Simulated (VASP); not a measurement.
# InGa25As27 (a cell with a defect) in VASP: single point with PBE

Aim: the single point of InGa25As27 (a cell with a defect) with PBE.

Everything below comes from runs of VASP 6.6.1. Logs are shortened: lines on timing, memory, paths and dates and some standing lists are left out, and cuts for length are marked.

## Step 1: The cell of the first run

The cell holds a defect, 53 atoms: a = 12.017 Å, b = 12.017 Å, c = 12.017 Å, α = 60.00°, β = 60.00°, γ = 60.00°.

## Step 2: Single point, PBE

File INCAR:

```
PREC = Accurate
ENCUT = 400
EDIFF = 1E-6
ISMEAR = -1
SIGMA = 0.01
LREAL = Auto
LASPH = True
NELM = 120
ALGO = Normal
ISIF = 2
LWAVE = False
LCHARG = False
GGA = PE
NELECT = 476.0
NBANDS = 268
GGA_COMPAT = False
```

File KPOINTS:

```
Automatic mesh
0
Gamma
  1 1 1
  0.25 0.25 0.25
```

File POSCAR:

```
InGa25As27
1.0
    0.0000000000      8.4974613100      8.4974613100
    8.4974613100      0.0000000000      8.4974613100
    8.4974613100      8.4974613100      0.0000000000
Ga As In
25 27 1
Direct
   -0.0010529027      0.0011315144     -0.0006872641
   -0.0009714666      0.0017110993      0.3317107189
   -0.0006285995      0.3303661408     -0.0013310446
   -0.0000372464      0.3310742347      0.3411154690
   -0.0001839373      0.3280116141      0.6577669254
   -0.0001386296      0.6646518053      0.0000491912
   -0.0008336608      0.6654581638      0.3330165207
   -0.0004194194      0.6634328530      0.6632329109
    0.3349353879      0.0008814986     -0.0010134203
    0.3358977341      0.0008973268      0.3339432681
    0.3372355455      0.0025874787      0.6640622174
    0.3442016849      0.3276495648     -0.0012837364
    0.3367052694      0.3302232158      0.3355064408
    0.3513190459      0.3294100318      0.6623305238
    0.3343590981      0.6649104119     -0.0017742358
    0.3350111164      0.6654715795      0.3342085237
    0.3450575876      0.6645843145      0.6612021279
    0.6588202400      0.0083618504      0.0035388805
    0.6641515971      0.0021550554      0.3359987643
    0.6597809976      0.0172909878      0.6623910712
    0.6601830000      0.3251667056     -0.0016378421
    0.6633543001      0.3287614263      0.3505694691
    0.6639691896      0.6653277130     -0.0013218654
    0.6618094858      0.6638648055      0.3443378432
    0.6597094468      0.6640107315      0.6592201242
    0.2509238256      0.2510610431      0.2497279390
    0.2520327451      0.2528358084      0.5858476218
    0.2505995523      0.2513464813      0.9153322053
    0.2508211479      0.5826787342      0.2498073157
    0.2506260896      0.5824289537      0.5846033678
    0.2510545117      0.5815338040      0.9143426156
    0.2507161165      0.9171419811      0.2506244421
    0.2578748429      0.9150201709      0.5823270409
    0.2504639824      0.9166633087      0.9161462131
    0.5870438026      0.2524985901      0.2507478319
    0.5998809308      0.2653681985      0.5992240287
    0.5900159256      0.2529067708      0.8920289512
    0.5854014886      0.5816648431      0.2497993721
    0.5898410498      0.5545482737      0.5899047159
    0.5843076913      0.5792335876      0.9132126310
    0.5844346704      0.9146485893      0.2524065626
    0.5861768966      0.9165412134      0.5863167031
    0.5852063715      0.9163892857      0.9156631865
    0.9163499210      0.2520346868      0.2498316759
    0.8815179295      0.2763202343      0.5833198080
    0.9142289346      0.2508493916      0.9121789105
    0.9156061694      0.5823088590      0.2491026346
    0.9138251669      0.5804543051      0.5829672910
    0.9157367378      0.5821205086      0.9148303495
    0.9164669559      0.9169493353      0.2495131690
    0.9098470964      0.9123211295      0.5795012558
    0.9102713408      0.9139889217      0.9267818014
   -0.0077548455      0.0150892714      0.6604076553
```

Potentials or basis: VASP PAW PBE potentials, release 64 (Ga_d, As, In_d).

On the command line:

```bash
$ cat potpaw_PBE.64/Ga_d/POTCAR potpaw_PBE.64/As/POTCAR potpaw_PBE.64/In_d/POTCAR > POTCAR
$ mpirun -np 1 vasp_std > vasp.out
```

OUTCAR:

```text
PREC = Accurate
   ENCUT = 400
   EDIFF = 1E-6
   ISMEAR = -1
   LREAL = Auto
   LASPH = True
   NELM = 120
   ISIF = 2
   GGA = PE
   NELECT = 476.0

 ion  position               nearest neighbor table
   1  0.999  0.001  0.999-  52 2.44  46 2.45  50 2.45  34 2.47
   2  0.999  0.002  0.332-  51 2.44  50 2.45  44 2.46  32 2.47
   3  0.999  0.330  0.999-  46 2.46  44 2.47  28 2.47  49 2.47
   4  1.000  0.331  0.341-  45 2.41  26 2.46  47 2.47  44 2.49
   5  1.000  0.328  0.658-  45 2.43  48 2.48  27 2.48  46 2.50
   6  1.000  0.665  0.000-  47 2.44  52 2.45  31 2.46  49 2.47
[... 27 lines left out ...]
  34  0.250  0.917  0.916-   1 2.47   9 2.47  15 2.47  11 2.47
  35  0.587  0.252  0.251-  13 2.46  19 2.46  22 2.48  21 2.49
  36  0.600  0.265  0.599-  14 2.47  22 2.47  20 2.47
  37  0.590  0.253  0.892-  18 2.42  12 2.43  21 2.45
  38  0.585  0.582  0.250-  16 2.46  23 2.46  24 2.49  22 2.49
  39  0.590  0.555  0.590-  17 2.42  24 2.43  25 2.46
  40  0.584  0.579  0.913-  15 2.45  23 2.47  25 2.49  21 2.50
  41  0.584  0.915  0.252-  10 2.44  18 2.44  19 2.46  24 2.46
  42  0.586  0.917  0.586-  11 2.44  19 2.46  20 2.46  25 2.49
  43  0.585  0.916  0.916-   9 2.46  23 2.46  18 2.49  20 2.49
  44  0.916  0.252  0.250-   2 2.46   3 2.47  22 2.49   4 2.49
  45  0.882  0.276  0.583-   4 2.41   5 2.43  53 2.58
  46  0.914  0.251  0.912-   1 2.45   3 2.46  21 2.50   5 2.50
  47  0.916  0.582  0.249-   6 2.44   7 2.46   4 2.47  24 2.49
  48  0.914  0.580  0.583-   8 2.44   7 2.45   5 2.48  25 2.50
  49  0.916  0.582  0.915-   8 2.47   3 2.47  23 2.47   6 2.47
  50  0.916  0.917  0.250-   2 2.45   1 2.45   7 2.47  19 2.48
  51  0.910  0.912  0.580-   2 2.44   8 2.44  20 2.47  53 2.61
  52  0.910  0.914  0.927-   1 2.44   6 2.45  18 2.47  53 2.62
  53  0.992  0.015  0.660-  45 2.58  33 2.61  51 2.61  52 2.62

  LATTYP: Found a face centered cubic cell.
 ALAT       =    16.9949226200

  Lattice vectors:

 A1 = (   0.0000000000,   8.4974613100,   8.4974613100)
 A2 = (   8.4974613100,   0.0000000000,   8.4974613100)
 A3 = (   8.4974613100,   8.4974613100,   0.0000000000)

Analysis of symmetry for initial positions (statically):
=====================================================================
 Subroutine PRICEL returns:
 Original cell was already a primitive cell.

 Routine SETGRP: Setting up the symmetry group for a
 face centered cubic supercell.

 Subroutine GETGRP returns: Found  1 space group operations
 (whereof  1 operations were pure point group operations)
 out of a pool of 48 trial point group operations.

The static configuration has the point symmetry C_1 .

Analysis of symmetry for dynamics (positions and initial velocities):
=====================================================================
 Subroutine PRICEL returns:
 Original cell was already a primitive cell.

 Routine SETGRP: Setting up the symmetry group for a
 face centered cubic supercell.

 Subroutine GETGRP returns: Found  1 space group operations
 (whereof  1 operations were pure point group operations)
 out of a pool of 48 trial point group operations.

The dynamic configuration has the point symmetry C_1 .

 Subroutine INISYM returns: Found  1 space group operations
 (whereof  1 operations are pure point group operations),
 and found     1 'primitive' translations

----------------------------------------------------------------------------------------

                                     Primitive cell

  volume of cell :    1227.1498

  direct lattice vectors                    reciprocal lattice vectors
     0.000000000  8.497461310  8.497461310    -0.058841103  0.058841103  0.058841103
     8.497461310  0.000000000  8.497461310     0.058841103 -0.058841103  0.058841103
     8.497461310  8.497461310  0.000000000     0.058841103  0.058841103 -0.058841103

  length of vectors
    12.017225030 12.017225030 12.017225030     0.101915781  0.101915781  0.101915781

  position of ions in fractional coordinates (direct lattice)
     0.998947097  0.001131514  0.999312736
     0.999028533  0.001711099  0.331710719
     0.999371401  0.330366141  0.998668955
     0.999962754  0.331074235  0.341115469
     0.999816063  0.328011614  0.657766925
     0.999861370  0.664651805  0.000049191
[... 45 lines left out ...]
     0.910271341  0.913988922  0.926781801
     0.992245154  0.015089271  0.660407655

  ion indices of the primitive-cell ions
   primitive index   ion index
                 1           1
                 2           2
                 3           3
                 4           4
                 5           5
                 6           6
[... 45 lines left out ...]
                52          52
                53          53

----------------------------------------------------------------------------------------

 KPOINTS: Automatic mesh

Automatic generation of k-mesh.
 Grid dimensions read from file:
 generate k-points for:    1    1    1

 Generating k-lattice:

  Cartesian coordinates                     Fractional coordinates (reciprocal lattice)
    -0.058841103  0.058841103  0.058841103     1.000000000  0.000000000  0.000000000
     0.058841103 -0.058841103  0.058841103     0.000000000  1.000000000  0.000000000
     0.058841103  0.058841103 -0.058841103     0.000000000  0.000000000  1.000000000

  Length of vectors
     0.101915781  0.101915781  0.101915781

  Shift w.r.t. Gamma in fractional coordinates (k-lattice)
     0.250000000  0.250000000  0.250000000

 Subroutine IBZKPT returns following result:
 ===========================================

 Found      4 irreducible k-points:

 Following reciprocal coordinates:
            Coordinates               Weight
  0.250000  0.250000  0.250000      2.000000
  0.250000  0.000000  0.000000      2.000000
  0.000000  0.000000 -0.250000      2.000000
  0.000000  0.250000  0.000000      2.000000
   k-points           NKPTS =      4   k-points in BZ     NKDIM =      4   number of bands    NBANDS=    268
   number of dos      NEDOS =    301   number of ions     NIONS =     53
   total plane-waves  NPLWV = 512000
   dimension x,y,z NGX =    80 NGY =   80 NGZ =   80
   dimension x,y,z NGXF=   160 NGYF=  160 NGZF=  160
   ions per type =              25  27   1
   NGX,Y,Z   is equivalent  to a cutoff of  11.07, 11.07, 11.07 a.u.
   NGXF,Y,Z  is equivalent  to a cutoff of  22.13, 22.13, 22.13 a.u.
 SYSTEM =  unknown system
   PREC   = accura    normal or accurate (medium, high low for compatibility)
   ISTART =      0    job   : 0-new  1-cont  2-samecut
   ICHARG =      2    charge: 1-file 2-atom 10-const
   ISPIN  =      1    spin polarized calculation?
   LNONCOLLINEAR =      F non collinear calculations
   LSORBIT =      F    spin-orbit coupling
   LASPH  =      T    aspherical Exc in radial PAW
   ENCUT  =  400.0 eV  29.40 Ry    5.42 a.u.  19.60 19.60 19.60*2*pi/ulx,y,z
   NELM   =    120;   NELMIN=  2; NELMDL= -5     # of ELM steps
   EDIFF  = 0.1E-05   stopping-criterion for ELM
   LREAL  =      T    real-space projection
   EDIFFG = 0.1E-04   stopping-criterion for IOM
   NSW    =      0    number of steps for IOM
   IBRION =     -1    ionic relax: 0-MD 1-quasi-New 2-CG
   NFREE  =      0    steps in history (QN), initial steepest desc. (CG)
   ISIF   =      2    stress and relaxation
   ISYM   =      2    0-nonsym 1-usesym 2-fastsym
   POTIM  = 0.5000    time-step for ionic-motion
   TEBEG  =    0.0;   TEEND  =   0.0 temperature during run
   PSTRESS=    0.0 pullay stress
   NELECT =     476.0000    total number of electrons
   NUPDOWN=      -1.0000    fix difference up-down
   EMIN   =  10.00;   EMAX   =-10.00  energy-range for DOS
   EFERMI =   0.00;   METHOD = LEGACY
   ISMEAR =    -1;   SIGMA  =   0.01  broadening in eV -4-tet -1-fermi 0-gaus
   EFERMI_NEDOS =   21; number of points for ismear=-14 and -15
   IALGO  =     38    algorithm
   IMIX   =      4    mixing-type and parameters
     AMIX     =   0.40;   BMIX     =  1.00
     AMIX_MAG =   1.60;   BMIX_MAG =  1.00
  volume/ion in A,a.u.               =      23.15       156.25
  Fermi-wavevector in a.u.,A,eV,Ry     =   1.193927  2.256196 19.394600  1.425463
  Thomas-Fermi vector in A             =   2.329930
   LORBIT       =      0    0 simple, 1 ext, 2 COOP (PROOUT), +10 PAW based schemes
   GGA     = PE    functional components
   LHFCALC =     F    Hartree Fock is set to
   AEXX    =    0.0000 exact exchange contribution
   IVDW    =     0    specifies the selected vdW correction
   LEPSILON=     F    determine dielectric tensor
   LRPA    =     F    only Hartree local field effects (RPA)
 non-spin polarized calculation
  energy-cutoff  :      400.00
  volume of cell :     1227.15
 maximum number of plane-waves:     22304
 NGX is ok and might be reduce to    80
   NGX = 39   NGY = 39   NGZ = 39

 number of electron     476.0000048 magnetization

 Free energy of the ion-electron system (eV)
  ---------------------------------------------------
  ext. energy  EPLUGINS =         0.00000000
  ---------------------------------------------------
  free energy    TOTEN  =      -198.03084295 eV

  energy without entropy =     -198.03084295  energy(sigma->0) =     -198.03084295

 E-fermi :   4.3923     XC(G=0):  -9.5376

 val. band max:        4.1038277361   @ k =   0.0000   0.0000  -0.2500
 cond. band min:       4.8984404078   @ k =   0.2500   0.0000   0.0000
 fundamental gap:      0.7946126717
 Fermi energy:         4.3923457584

 k-point     1 :       0.2500    0.2500    0.2500
  band No.  band energies     occupation
      1     -11.1597      2.00000
      2     -11.1547      2.00000
      3     -11.1529      2.00000
      4     -11.1409      2.00000
      5     -11.1362      2.00000
      6     -11.1161      2.00000
[... 242 lines left out ...]
    249       5.7629      0.00000
    250       5.7937      0.00000

 k-point     2 :       0.2500    0.0000    0.0000
  band No.  band energies     occupation
      1     -11.1599      2.00000
      2     -11.1545      2.00000
      3     -11.1530      2.00000
      4     -11.1407      2.00000
      5     -11.1365      2.00000
      6     -11.1160      2.00000
[... 242 lines left out ...]
    249       5.7515      0.00000
    250       5.7689      0.00000

 k-point     3 :       0.0000    0.0000   -0.2500
  band No.  band energies     occupation
      1     -11.1597      2.00000
      2     -11.1540      2.00000
      3     -11.1536      2.00000
      4     -11.1408      2.00000
      5     -11.1364      2.00000
      6     -11.1161      2.00000
[... 242 lines left out ...]
    249       5.7602      0.00000
    250       5.7929      0.00000

 k-point     4 :       0.0000    0.2500    0.0000
  band No.  band energies     occupation
      1     -11.1604      2.00000
      2     -11.1538      2.00000
      3     -11.1529      2.00000
      4     -11.1409      2.00000
      5     -11.1364      2.00000
      6     -11.1160      2.00000
[... 242 lines left out ...]
    249       5.7524      0.00000
    250       5.7723      0.00000
 [bands above 250 left out]

------------------------ aborting loop because EDIFF is reached ----------------------------------------

  FORCE on cell =-STRESS in cart. coord.  units (eV):
  Direction    XX          YY          ZZ          XY          YZ          ZX
  --------------------------------------------------------------------------------------
  -------------------------------------------------------------------------------------
  Total       50.5112959     50.7358077     51.6362303     -0.1716421     -0.8709166     -0.7320585
  in kB       65.9479818     66.2411064     67.4167059     -0.2240974     -1.1370762     -0.9557819
  external PRESSURE =      66.5352647 kB  Pullay stress =       0.0000000 kB

 VOLUME and BASIS-vectors are now :
 -----------------------------------------------------------------------------
  energy-cutoff  :      400.00
  volume of cell :     1227.15
      direct lattice vectors                 reciprocal lattice vectors
     0.000000000  8.497461310  8.497461310    -0.058841103  0.058841103  0.058841103
     8.497461310  0.000000000  8.497461310     0.058841103 -0.058841103  0.058841103
     8.497461310  8.497461310  0.000000000     0.058841103  0.058841103 -0.058841103

 POSITION                                       TOTAL-FORCE (eV/Angst)
 -----------------------------------------------------------------------------------
      8.50124     16.98014      8.49813         0.003502      0.030380     -0.026882
      2.83324     11.30791      8.50375        -0.014112      0.004069      0.033452
     11.29342     16.97827     11.29939         0.006391      0.003947      0.005563
      5.71191     11.39576     11.31044        -0.062740      0.020346      0.003314
      8.37661     14.08525     11.28316         0.027983     -0.030008      0.008044
      5.64827      8.49670     14.14414         0.021125      0.008877      0.043435
[... 45 lines left out ...]
     15.64188     15.61029     15.50158        -0.029145     -0.015719     -0.059457
      5.74001     14.04335      8.55979        -0.020933      0.030484      0.036227
 -----------------------------------------------------------------------------------
    total drift:                                0.042696     -0.026609      0.026399

  FREE ENERGIE OF THE ION-ELECTRON SYSTEM (eV)
  ---------------------------------------------------
  free  energy   TOTEN  =      -198.0308429523 eV

  energy  without entropy=     -198.0308429523  energy(sigma->0) =     -198.03084295
```

Run time: 63 min. Hardware: 1 thread of Intel Xeon 8259CL, shared host; peak memory 1.3 GiB.

What came out:

```
Free energy   : -198.0308 eV
Largest force : 0.463 eV/Å
```

Forces on the atoms (eV/Å):
```
Ga   0.004  0.030 -0.027
Ga  -0.014  0.004  0.033
Ga   0.006  0.004  0.006
Ga  -0.063  0.020  0.003
Ga   0.028 -0.030  0.008
Ga   0.021  0.009  0.043
Ga  -0.019 -0.008  0.008
Ga  -0.003  0.025 -0.005
Ga   0.007  0.004 -0.006
Ga   0.010  0.002 -0.003
Ga  -0.014  0.005  0.018
Ga   0.020  0.003 -0.034
Ga   0.000  0.000  0.004
Ga  -0.018  0.047  0.037
Ga   0.012 -0.018 -0.012
Ga   0.012 -0.001  0.009
Ga   0.023 -0.061  0.023
Ga  -0.011  0.022 -0.047
Ga   0.003 -0.006 -0.002
Ga   0.065 -0.030  0.032
Ga  -0.026 -0.021  0.000
Ga   0.040  0.045 -0.020
Ga  -0.003  0.003  0.007
Ga  -0.006 -0.030  0.023
Ga  -0.027  0.008 -0.026
As   0.007 -0.044  0.014
As  -0.031 -0.041 -0.041
As   0.021  0.005 -0.007
As  -0.006 -0.023 -0.012
As   0.034 -0.018  0.003
As  -0.001 -0.001 -0.023
As  -0.008 -0.016 -0.021
As  -0.032 -0.008 -0.076
As  -0.004  0.003 -0.018
As  -0.048 -0.041 -0.025
As  -0.282 -0.243 -0.275
As   0.080  0.044  0.270
As   0.010 -0.005  0.019
As   0.055  0.277  0.071
As  -0.012  0.016  0.028
As  -0.033  0.007  0.012
As  -0.037 -0.056 -0.073
As  -0.010  0.024  0.001
As  -0.011  0.014  0.016
As   0.246  0.023  0.023
As   0.014 -0.010  0.027
As   0.024 -0.011 -0.010
As   0.003  0.031 -0.024
As   0.007 -0.002  0.017
As  -0.040 -0.033  0.012
As   0.056  0.068  0.042
As  -0.029 -0.016 -0.059
In  -0.021  0.030  0.036
```

Levels at points of the mesh, in eV from the Fermi level:
| k point | band 236 | band 237 | band 238 | band 239 | band 240 | band 241 |
| --- | --- | --- | --- | --- | --- | --- |
| (0.25, 0.25, 0.25) | -0.89 | -0.35 | -0.29 | 0.52 | 0.85 | 0.97 |

Caveat: the cell carries a net charge on a neutralising background, which shifts energy and pressure; the cell is charged against a uniform background, so pressure and absolute levels hang on convention; spin-orbit coupling is left out, which moves the levels of the heavy elements.
